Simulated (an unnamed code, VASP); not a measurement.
## Cd: VASP beside the unnamed code

Contents of INCAR:

```
  PREC = Accurate
  ENCUT = 600
  EDIFF = 1E-6
  ISMEAR = 0
  SIGMA = 0.1
  LREAL = False
  LASPH = True
  NELM = 60
  ALGO = Normal
  ISIF = 3
  LWAVE = False
  LCHARG = False
  GGA = PE
  IBRION = 2
  NSW = 90
  EDIFFG = -0.04
```

KPOINTS

```
regular mesh
0
Gamma
  6 6 6
```

Contents of POSCAR:

```
Cd
1.0
    2.7163573400      0.0000000000      0.0000000000
    0.0000000000      2.7163573400      0.0000000000
    0.0000000000      0.0000000000      2.7213986400
Cd
1
Direct
    0.0000000000      0.0000000000      0.5000000000
```

Input for the unnamed code:

```yaml
crystal:
  lattice:
    - [2.71635734, 0.0, 0.0]
    - [0.0, 2.71635734, 0.0]
    - [0.0, 0.0, 2.72139864]
  atoms:
    - { symbol: Cd, position: [0.0, 0.0, 0.5] }
basis:
  ecutwfc: 420
kpoints:
  mp_grid: { grid: [6, 6, 6] }
hamiltonian:
  xc: pbe
scf:
  occupations: { method: gaussian, width: 0.1 }
  lower_state_search: "off"
output:
  forces: true
  stress: true
  eigenvalues: true
relax:
  adjacent_minimum: "off"
  f_tol: 0.04
  max_steps: 70
  cell: { stress_tol: 0.4 }
```

Alike in both runs: task relaxation of cell and atoms; functional PBE; k mesh 6 × 6 × 6; occupations gaussian, width 0.1 eV; no spin polarisation.

|  | VASP | unnamed code |
| --- | --- | --- |
| version | VASP 6.6.1 | unnamed code |
| potentials or method | VASP PAW PBE potentials, release 64 (Cd) | scalar-relativistic, plane waves, PAW |
| plane-wave cutoff (eV) | 600 | 420 |
| valence electrons in the cell | 12 | 20 |

The unnamed code gave:

* gap on the k mesh at the Fermi level, each at its own relaxed structure (eV): none
* relaxed volume (Å³/atom): 27.19
* relaxed length of the cell vector where the two differ most in proportion (Å): 3.008

Question: Which values does VASP return?

Answer: gap on the k mesh at the Fermi level, each at its own relaxed structure (eV): none; relaxed volume (Å³/atom): 27.49; relaxed length of the cell vector where the two differ most in proportion (Å): 3.020.

A gap of «none» marks a metal or a gap that the smearing closes. VASP's potentials hold 12 valence electrons a cell and the unnamed code's 20, so a difference there can come from the potentials and not from the codes.

The k mesh is coarse, so the values compare programs but aren't converged. Noted on VASP's run: the volume moved by over 15 %.

Cost of the runs:

|  | VASP | unnamed code |
| --- | --- | --- |
| wall time | not given | 3.4 s |
| run on | 1 core | 1 thread |
| processor | Intel Xeon 8259CL | Intel Xeon 6975P-C (Granite Rapids) |
| launch command | `mpirun -np 1 vasp_std > vasp.out` | `dft run input.yaml --threads 1 --pin off --max-ram 2048MiB --backend cpu --events-out ev --progress --plain --runs-dir out` |

Each run was timed once on a host shared with other jobs, which can slow it. The unnamed code's time covers its whole relaxation, of 7 steps. The unnamed code was a development build.
